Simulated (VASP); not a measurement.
Runs of VASP 6.6.1 on SnO. The structure is that of space group Pmn2_1 (No. 31), or close to it. The cells are those of the table. 

```tsv
cell	gap on the mesh (eV)	pressure (GPa)	largest force (eV/Å)
a = 3.564, b = 6.133, c = 3.894 Å, 4 atoms	1.37	(b)	1.86
a = 3.751, b = 6.453, c = 3.894 Å, 4 atoms	(c)	-13.7	2.75
a = 3.813, b = 6.561, c = 3.894 Å, 4 atoms	1.32	-14.4	2.96
a = 3.689, b = 6.347, c = 3.894 Å, 4 atoms	1.35	(a)	2.50
```

Alike in all rows: task single point; level PBEsol; potentials or basis VASP PAW PBE potentials, release 64 (Sn_d, O); no spin polarisation; k mesh 8 × 6 × 8; cutoff (eV) 520; smearing gaussian 0.05 eV.

Problem. Fill in the values left out.

Solution. (a) -12.8; (b) -10.1; (c) 1.33.

Caveats: the PAW data sets were made with another functional, which shifts forces and pressure a little; spin-orbit coupling is left out, which moves the levels of the heavy elements; the stress differs along the axes, from -12 to -7 GPa (at least some runs); the stress differs along the axes, from -17 to -9 GPa (at least some runs); the stress differs along the axes, from -18 to -9 GPa (at least some runs); the stress differs along the axes, from -16 to -8 GPa (at least some runs).

A k mesh can miss the band edges, and the runs leave out spin-orbit coupling on Sn.

Run times: 4 timed runs behind this (PBEsol single point; inputs of 4 atoms) took 78 s to 2.2 min of wall time each, on one MPI rank of AMD EPYC 9R45 (Zen 5). Launch command: `mpirun -np 1 vasp_std > vasp.out`. The hosts were shared with other jobs.
